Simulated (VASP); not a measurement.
# Ni (Pm-3m) in VASP: notebook

Runs on Ni. Level: BLYP. Tasks: single point.

All numbers are computed with VASP 6.6.1; they aren't measurements. Logs are shortened: lines on timing, memory, paths and dates and some standing lists are left out, and cuts for length are marked.

### Step 1. The cell of the first run

The structure is cubic, space group Pm-3m (No. 221). The conventional cell has a = 2.367 Å, b = 2.367 Å, c = 2.367 Å, α = 90.00°, β = 90.00°, γ = 90.00°. Ni (site symmetry m-3m) has 6 Ni at 2.37 Å within 3.1 Å.

This isn't the form of Ni at room conditions, which is fcc.

### Step 2. Single point, BLYP (13.26 Å³/atom)

Contents of INCAR:

```
PREC     = Accurate       # precision mode
ENCUT    = 600            # plane-wave cutoff, eV
EDIFF    = 1E-6           # SCF threshold, eV
ISMEAR   = -1             # smearing method
SIGMA    = 0.1            # smearing width, eV
LREAL    = F              # projectors in reciprocal space
LASPH    = T              # aspherical terms in the spheres
NELM     = 120            # most SCF steps
ALGO     = Normal         # electronic algorithm
ISIF     = 2              # what is computed and relaxed
LWAVE    = F              # write WAVECAR
LCHARG   = T              # write CHGCAR
GGA      = B5             # functional
ALDAX    = 1.0          
AGGAX    = 1.0          
AGGAC    = 1.0          
ALDAC    = 0.0          
LELF     = T              # ELF
LVHAR    = T            
NBANDS   = 11             # bands
GGA_COMPAT= F
```

Contents of KPOINTS:

```
Automatic mesh
0
Gamma
  15 15 15
```

Contents of POSCAR:

```
Ni
1.0
    2.3669362900      0.0000000000      0.0000000000
    0.0000000000      2.3669362900      0.0000000000
    0.0000000000      0.0000000000      2.3669362900
Ni
1
Direct
    0.0000000000      0.0000000000      0.0000000000
```

Potentials or basis: VASP PAW PBE potentials, release 64 (Ni).

On the command line:

```console
cat potpaw_PBE.64/Ni/POTCAR > POTCAR
mpirun -np 1 vasp_std > vasp.out
```

OUTCAR:

```text
PREC = Accurate
   ENCUT = 600
   EDIFF = 1E-6
   ISMEAR = -1
   LREAL = F
   LASPH = T
   NELM = 120
   ISIF = 2
   GGA = B5

 ion  position               nearest neighbor table
   1  0.000  0.000  0.000-

  LATTYP: Found a simple cubic cell.
 ALAT       =     2.3669362900

  Lattice vectors:

 A1 = (   2.3669362900,   0.0000000000,   0.0000000000)
 A2 = (   0.0000000000,   2.3669362900,   0.0000000000)
 A3 = (   0.0000000000,   0.0000000000,   2.3669362900)

Analysis of symmetry for initial positions (statically):
=====================================================================
 Subroutine PRICEL returns:
 Original cell was already a primitive cell.

 Routine SETGRP: Setting up the symmetry group for a
 simple cubic supercell.

 Subroutine GETGRP returns: Found 48 space group operations
 (whereof 48 operations were pure point group operations)
 out of a pool of 48 trial point group operations.

The static configuration has the point symmetry O_h .

Analysis of symmetry for dynamics (positions and initial velocities):
=====================================================================
 Subroutine PRICEL returns:
 Original cell was already a primitive cell.

 Routine SETGRP: Setting up the symmetry group for a
 simple cubic supercell.

 Subroutine GETGRP returns: Found 48 space group operations
 (whereof 48 operations were pure point group operations)
 out of a pool of 48 trial point group operations.

The dynamic configuration has the point symmetry O_h .

 Subroutine INISYM returns: Found 48 space group operations
 (whereof 48 operations are pure point group operations),
 and found     1 'primitive' translations

----------------------------------------------------------------------------------------

                                     Primitive cell

  volume of cell :      13.2605

  direct lattice vectors                    reciprocal lattice vectors
     2.366936290  0.000000000  0.000000000     0.422487079  0.000000000  0.000000000
     0.000000000  2.366936290  0.000000000     0.000000000  0.422487079  0.000000000
     0.000000000  0.000000000  2.366936290     0.000000000  0.000000000  0.422487079

  length of vectors
     2.366936290  2.366936290  2.366936290     0.422487079  0.422487079  0.422487079

  position of ions in fractional coordinates (direct lattice)
     0.000000000  0.000000000  0.000000000

  ion indices of the primitive-cell ions
   primitive index   ion index
                 1           1

----------------------------------------------------------------------------------------

 KPOINTS: Automatic mesh

Automatic generation of k-mesh.
 Grid dimensions read from file:
 generate k-points for:   15   15   15

 Generating k-lattice:

  Cartesian coordinates                     Fractional coordinates (reciprocal lattice)
     0.028165805  0.000000000  0.000000000     0.066666667  0.000000000  0.000000000
     0.000000000  0.028165805  0.000000000     0.000000000  0.066666667  0.000000000
     0.000000000  0.000000000  0.028165805     0.000000000  0.000000000  0.066666667

  Length of vectors
     0.028165805  0.028165805  0.028165805

  Shift w.r.t. Gamma in fractional coordinates (k-lattice)
     0.000000000  0.000000000  0.000000000

 Subroutine IBZKPT returns following result:
 ===========================================

 Found    120 irreducible k-points:

 Following reciprocal coordinates:
            Coordinates               Weight
  0.000000  0.000000  0.000000      1.000000
  0.066667  0.000000  0.000000      6.000000
  0.133333  0.000000  0.000000      6.000000
  0.200000  0.000000  0.000000      6.000000
  0.266667  0.000000  0.000000      6.000000
  0.333333  0.000000  0.000000      6.000000
[... 16 lines left out ...]
  0.266667  0.200000  0.000000     24.000000
  0.333333  0.200000  0.000000     24.000000
 [... further k-points ...]
   k-points           NKPTS =    120   k-points in BZ     NKDIM =    120   number of bands    NBANDS=     11
   number of dos      NEDOS =    301   number of ions     NIONS =      1
   total plane-waves  NPLWV =   8000
   dimension x,y,z NGX =    20 NGY =   20 NGZ =   20
   dimension x,y,z NGXF=    40 NGYF=   40 NGZF=   40
   ions per type =               1
   NGX,Y,Z   is equivalent  to a cutoff of  14.05, 14.05, 14.05 a.u.
   NGXF,Y,Z  is equivalent  to a cutoff of  28.09, 28.09, 28.09 a.u.
 SYSTEM =  unknown system
   PREC   = accura    normal or accurate (medium, high low for compatibility)
   ISTART =      0    job   : 0-new  1-cont  2-samecut
   ICHARG =      2    charge: 1-file 2-atom 10-const
   ISPIN  =      1    spin polarized calculation?
   LNONCOLLINEAR =      F non collinear calculations
   LSORBIT =      F    spin-orbit coupling
   LASPH  =      T    aspherical Exc in radial PAW
   ENCUT  =  600.0 eV  44.10 Ry    6.64 a.u.   4.73  4.73  4.73*2*pi/ulx,y,z
   NELM   =    120;   NELMIN=  2; NELMDL= -5     # of ELM steps
   EDIFF  = 0.1E-05   stopping-criterion for ELM
   LREAL  =      F    real-space projection
   EDIFFG = 0.1E-04   stopping-criterion for IOM
   NSW    =      0    number of steps for IOM
   IBRION =     -1    ionic relax: 0-MD 1-quasi-New 2-CG
   NFREE  =      0    steps in history (QN), initial steepest desc. (CG)
   ISIF   =      2    stress and relaxation
   ISYM   =      2    0-nonsym 1-usesym 2-fastsym
   POTIM  = 0.5000    time-step for ionic-motion
   TEBEG  =    0.0;   TEEND  =   0.0 temperature during run
   PSTRESS=    0.0 pullay stress
   NELECT =      10.0000    total number of electrons
   NUPDOWN=      -1.0000    fix difference up-down
   EMIN   =  10.00;   EMAX   =-10.00  energy-range for DOS
   EFERMI =   0.00;   METHOD = LEGACY
   ISMEAR =    -1;   SIGMA  =   0.10  broadening in eV -4-tet -1-fermi 0-gaus
   EFERMI_NEDOS =   21; number of points for ismear=-14 and -15
   IALGO  =     38    algorithm
   IMIX   =      4    mixing-type and parameters
     AMIX     =   0.40;   BMIX     =  1.00
     AMIX_MAG =   1.60;   BMIX_MAG =  1.00
  volume/ion in A,a.u.               =      13.26        89.49
  Fermi-wavevector in a.u.,A,eV,Ry     =   1.490121  2.815921 30.211209  2.220461
  Thomas-Fermi vector in A             =   2.602943
   LORBIT       =      0    0 simple, 1 ext, 2 COOP (PROOUT), +10 PAW based schemes
   GGA     = B5    functional components
   LHFCALC =     F    Hartree Fock is set to
   AEXX    =    0.0000 exact exchange contribution
   IVDW    =     0    specifies the selected vdW correction
   LEPSILON=     F    determine dielectric tensor
   LRPA    =     F    only Hartree local field effects (RPA)
 non-spin polarized calculation
  energy-cutoff  :      600.00
  volume of cell :       13.26
 maximum number of plane-waves:       461
 NGX is ok and might be reduce to    20
   NGX =  9   NGY =  9   NGZ =  9

 number of electron      10.0000000 magnetization

 number of electron       9.9999999 magnetization

 Free energy of the ion-electron system (eV)
  ---------------------------------------------------
  ext. energy  EPLUGINS =         0.00000000
  ---------------------------------------------------
  free energy    TOTEN  =        -4.10613007 eV

  energy without entropy =       -4.02820977  energy(sigma->0) =       -4.06716992

 E-fermi :   7.2059     XC(G=0): -11.4220

 val. band max:        7.1974456062   @ k =   0.1333   0.0667   0.0000
 cond. band min:       7.2079474144   @ k =   0.3333   0.0667   0.0667
 fundamental gap:      0.0105018081
 Fermi energy:         7.2059192570

 k-point     1 :       0.0000    0.0000    0.0000
  band No.  band energies     occupation
      1      -0.2247      2.00000
      2       4.1509      2.00000
      3       4.1509      2.00000
      4       7.2268      0.89607
      5       7.2268      0.89607
      6       7.2268      0.89605
      7      26.1453      0.00000
      8      26.1453      0.00000
      9      26.1453      0.00000
     10      30.0888      0.00000
     11      30.0888      0.00000

 k-point     2 :       0.0667    0.0000    0.0000
  band No.  band energies     occupation
      1      -0.0980      2.00000
      2       4.1676      2.00000
      3       4.2058      2.00000
      4       7.1810      1.12420
      5       7.1810      1.12418
      6       7.2305      0.87778
      7      24.5217      0.00000
      8      26.3154      0.00000
      9      26.3154      0.00000
     10      30.1256      0.00000
     11      31.2571      0.00000

 k-point     3 :       0.1333    0.0000    0.0000
  band No.  band energies     occupation
      1       0.2750      2.00000
      2       4.2149      2.00000
      3       4.3662      2.00000
      4       7.0534      1.64269
      5       7.0534      1.64267
      6       7.2410      0.82661
      7      21.8379      0.00000
      8      26.8157      0.00000
      9      26.8157      0.00000
     10      30.2366      0.00000
     11      32.2748      0.00000

 k-point     4 :       0.2000    0.0000    0.0000
  band No.  band energies     occupation
      1       0.8707      2.00000
      2       4.2852      2.00000
      3       4.6225      2.00000
      4       6.8707      1.93236
      5       6.8707      1.93236
      6       7.2564      0.75299
      7      19.1361      0.00000
      8      27.6191      0.00000
      9      27.6191      0.00000
     10      30.4229      0.00000
     11      32.7156      0.00000
[... 239 lines left out ...]
 k-point    22 :       0.2000    0.2000    0.0000
  band No.  band energies     occupation
      1       1.9021      2.00000
      2       4.5631      2.00000
      3       4.9691      2.00000
      4       6.5418      1.99739
      5       6.8765      1.92845
      6       6.9545      1.85030
      7      19.4403      0.00000
      8      21.1657      0.00000
      9      29.0615      0.00000
     10      31.9829      0.00000
     11      35.2916      0.00000

 k-point    23 :       0.2667    0.2000    0.0000
  band No.  band energies     occupation
      1       2.5896      2.00000
      2       4.6606      2.00000
      3       5.2589      2.00000
      4       6.4717      1.99871
      5       6.7137      1.98554
      6       6.9493      1.85735
      7      17.4185      0.00000
      8      21.4607      0.00000
      9      30.1128      0.00000
     10      32.3758      0.00000
     11      32.9368      0.00000

 k-point    24 :       0.3333    0.2000    0.0000
  band No.  band energies     occupation
      1       3.2986      2.00000
      2       4.7323      2.00000
      3       5.4180      2.00000
      4       6.5373      1.99751
      5       6.7659      1.97575
      6       6.9707      1.82628
      7      15.1213      0.00000
      8      22.4380      0.00000
      9      30.7007      0.00000
     10      31.3897      0.00000
     11      32.8259      0.00000

 [... further k-points ...]

------------------------ aborting loop because EDIFF is reached ----------------------------------------

  FORCE on cell =-STRESS in cart. coord.  units (eV):
  Direction    XX          YY          ZZ          XY          YZ          ZX
  --------------------------------------------------------------------------------------
  -------------------------------------------------------------------------------------
  Total       -0.0062786     -0.0062786     -0.0062786     -0.0000000     -0.0000000      0.0000000
  in kB       -0.7585996     -0.7585996     -0.7585996     -0.0000000     -0.0000000      0.0000000
  external PRESSURE =      -0.7585996 kB  Pullay stress =       0.0000000 kB

 VOLUME and BASIS-vectors are now :
 -----------------------------------------------------------------------------
  energy-cutoff  :      600.00
  volume of cell :       13.26
      direct lattice vectors                 reciprocal lattice vectors
     2.366936290  0.000000000  0.000000000     0.422487079  0.000000000  0.000000000
     0.000000000  2.366936290  0.000000000     0.000000000  0.422487079  0.000000000
     0.000000000  0.000000000  2.366936290     0.000000000  0.000000000  0.422487079

 POSITION                                       TOTAL-FORCE (eV/Angst)
 -----------------------------------------------------------------------------------
      0.00000      0.00000      0.00000         0.000000      0.000000      0.000000
 -----------------------------------------------------------------------------------
    total drift:                                0.000000      0.000000      0.000000

  FREE ENERGIE OF THE ION-ELECTRON SYSTEM (eV)
  ---------------------------------------------------
  free  energy   TOTEN  =        -4.1061300727 eV

  energy  without entropy=       -4.0282097669  energy(sigma->0) =       -4.06716992
```

Run time: 12 s. Hardware: 1 thread of Intel Xeon Platinum 8375C at 2.90GHz (Ice Lake), shared host; peak memory 0.13 GiB.

What came out:

- Free energy: -4.1061 eV
- Pressure: -0.1 GPa
- Band gap on the k mesh: zero (bands 5 and 6 overlap by 1.12 eV)

Caveat: the PAW data sets were made with another functional, which shifts forces and pressure a little; the run has no spin polarisation. Spin polarisation is off, so any magnetic state and its effect on volume and gap are missing.

### Step 3. Single point, BLYP (13.79 Å³/atom)

This run uses another cell than the first one, of 13.79 Å³/atom.

Contents of INCAR:

```
PREC = Accurate
ENCUT = 600
EDIFF = 1E-6
ISMEAR = -1
SIGMA = 0.1
LREAL = F
LASPH = T
NELM = 120
ALGO = Normal
ISIF = 2
LWAVE = F
LCHARG = T
GGA = B5
ALDAX = 1.0
AGGAX = 1.0
AGGAC = 1.0
ALDAC = 0.0
LELF = T
LVHAR = T
NBANDS = 11
GGA_COMPAT = F
```

KPOINTS is that of step 2.

Contents of POSCAR:

```
Ni
1.0
    2.3980837605      0.0000000000      0.0000000000
    0.0000000000      2.3980837605      0.0000000000
    0.0000000000      0.0000000000      2.3980837605
Ni
1
Direct
    0.0000000000      0.0000000000      0.0000000000
```

Potentials or basis: VASP PAW PBE potentials, release 64 (Ni).

On the command line:

```console
cat potpaw_PBE.64/Ni/POTCAR > POTCAR
mpirun -np 1 vasp_std > vasp.out
```

Wall time 12 s (1 thread of Intel Xeon Platinum 8375C at 2.90GHz (Ice Lake), shared host); peak memory 0.13 GiB.

The run converged. Its results:

- Free energy: -4.0988 eV
- Pressure: -4.4 GPa
- Band gap on the k mesh: zero (bands 5 and 6 overlap by 1.05 eV)

Levels at points of the mesh, in eV from the Fermi level:
| k point | band 1 | band 2 | band 3 | band 4 | band 5 | band 6 | band 7 | band 8 | band 9 | band 10 |
| --- | --- | --- | --- | --- | --- | --- | --- | --- | --- | --- |
| (0.00, 0.00, 0.00) | -7.20 | -2.89 | -2.89 | 0.01 | 0.01 | 0.01 | 18.48 | 18.48 | 18.48 | 22.35 |

Caveat: the cell stands under tension; the PAW data sets were made with another functional, which shifts forces and pressure a little; the run has no spin polarisation. Spin polarisation is off, so any magnetic state and its effect on volume and gap are missing.

### Step 4. Single point, BLYP (14.32 Å³/atom)

This run uses another cell than the first one, of 14.32 Å³/atom.

Changes to INCAR since step 3:

```diff
@@ -11,3 +11,3 @@
 LWAVE = F
-LCHARG = T
+LCHARG = F
 GGA = B5
@@ -17,4 +17,2 @@
 ALDAC = 0.0
-LELF = T
-LVHAR = T
 NBANDS = 11
```

KPOINTS is that of step 3.

Contents of POSCAR:

```
Ni
1.0
    2.4284424739      0.0000000000      0.0000000000
    0.0000000000      2.4284424739      0.0000000000
    0.0000000000      0.0000000000      2.4284424739
Ni
1
Direct
    0.0000000000      0.0000000000      0.0000000000
```

On the command line:

```console
cat potpaw_PBE.64/Ni/POTCAR > POTCAR
mpirun -np 1 vasp_std > vasp.out
```

Run time: 12 s. Hardware: 1 thread of Intel Xeon Platinum 8375C at 2.90GHz (Ice Lake), shared host; peak memory 0.13 GiB.

The run converged. Its results:

* Free energy: -4.0788 eV
* Pressure: -7.8 GPa
* Band gap on the k mesh: zero (bands 5 and 6 overlap by 1.00 eV)

Levels at points of the mesh, in eV from the Fermi level:
```
           k point  band 2  band 3  band 4  band 5  band 6  band 7  band 8  band 9
(0.00, 0.00, 0.00)   -2.75   -2.75    0.01    0.01    0.01   18.05   18.05   18.05
```

Caveat: the cell stands under tension; the PAW data sets were made with another functional, which shifts forces and pressure a little; the run has no spin polarisation.

### Step 5. Single point, BLYP (14.85 Å³/atom)

This run uses another cell than the first one, of 14.85 Å³/atom.

Contents of INCAR:

```
PREC = Accurate
ENCUT = 600
EDIFF = 1E-6
ISMEAR = -1
SIGMA = 0.1
LREAL = False
LASPH = True
NELM = 120
ALGO = Normal
ISIF = 2
LWAVE = False
LCHARG = False
GGA = B5
ALDAX = 1.0
AGGAX = 1.0
AGGAC = 1.0
ALDAC = 0.0
NBANDS = 11
GGA_COMPAT = False
```

KPOINTS is that of step 4.

Contents of POSCAR:

```
Ni
1.0
    2.4580605451      0.0000000000      0.0000000000
    0.0000000000      2.4580605451      0.0000000000
    0.0000000000      0.0000000000      2.4580605451
Ni
1
Direct
    0.0000000000      0.0000000000      0.0000000000
```

On the command line:

```console
cat potpaw_PBE.64/Ni/POTCAR > POTCAR
mpirun -np 1 vasp_std > vasp.out
```

Run time: 12 s. Hardware: 1 thread of Intel Xeon Platinum 8375C at 2.90GHz (Ice Lake), shared host; peak memory 0.14 GiB.

It converged, with:

```yaml
Free_energy: -4.0487 eV
Pressure: -10.5 GPa
Band_gap_on_the_k_mesh: zero (bands 5 and 6 overlap by 0.95 eV)
```

Levels at points of the mesh, in eV from the Fermi level:
```csv
k point,band 2,band 3,band 4,band 5,band 6,band 7,band 8,band 9
"(0.00, 0.00, 0.00)",-2.61,-2.61,0.00,0.00,0.00,17.65,17.65,17.65
```

Caveat: the cell stands under tension; the PAW data sets were made with another functional, which shifts forces and pressure a little; the run has no spin polarisation.

### Step 6. Summary

| cell | gap on the mesh (eV) | pressure (GPa) |
| --- | --- | --- |
| a = 2.367 Å, 1 atom | none | -0.1 |
| a = 2.398 Å, 1 atom | none | -4.4 |
| a = 2.428 Å, 1 atom | none | -7.8 |
| a = 2.458 Å, 1 atom | none | -10.5 |

Alike in all rows: task single point; level BLYP; potentials or basis VASP PAW PBE potentials, release 64 (Ni); no spin polarisation; k mesh 15 × 15 × 15; cutoff (eV) 600; smearing fermi-dirac 0.1 eV.

Caveats: the PAW data sets were made with another functional, which shifts forces and pressure a little; the run has no spin polarisation; the cell stands under tension (at least some runs).

Absolute energies hang on the potentials; compare differences alone.
